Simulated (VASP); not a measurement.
A run of VASP 6.6.1 is set up as follows.

The input INCAR:

```
SYSTEM = LiPb
  PREC = Accurate
  ENCUT = 520
  EDIFF = 1E-6
  ISMEAR = -1
  SIGMA = 0.1
  LREAL = .FALSE.
  LASPH = .TRUE.
  NELM = 60
  ALGO = Normal
  ISIF = 2
  LWAVE = .FALSE.
  LCHARG = .FALSE.
  GGA = PS
  NBANDS = 16
```

Contents of KPOINTS:

```
Automatic mesh
0
G
  5 5 5
  0 0 0
```

POSCAR

```
LiPb
1.0
    3.5220000000      0.0000000000      0.0000000000
    0.0000000000      3.5220000000      0.0000000000
    0.0000000000      0.0000000000      3.5220000000
Li Pb
1 1
Direct
    0.4995400000      0.5028400000      0.4991000000
    0.0025100000      0.0025100000      0.0007700000
```

Potentials or basis: VASP PAW PBE potentials, release 64 (Li_sv, Pb_d).

Launch:

```bash
$ cat potpaw_PBE.64/Li_sv/POTCAR potpaw_PBE.64/Pb_d/POTCAR > POTCAR
$ mpirun -np 1 vasp_std > vasp.out
```

**Question.** What does it give for the largest force?

**Answer.** 0.017 eV/Å.

Forces in eV/Å, atoms in the order of the input:
```
Li   0.015 -0.002  0.008
Pb  -0.015  0.002 -0.008
```

Caveat: the PAW data sets were made with another functional, which shifts forces and pressure a little.

Timing: the PBEsol single point behind this (2 atoms in its input) took 36 s on one MPI rank of AMD EPYC 7R43 (Zen 3). The host was shared, so the time is rough.
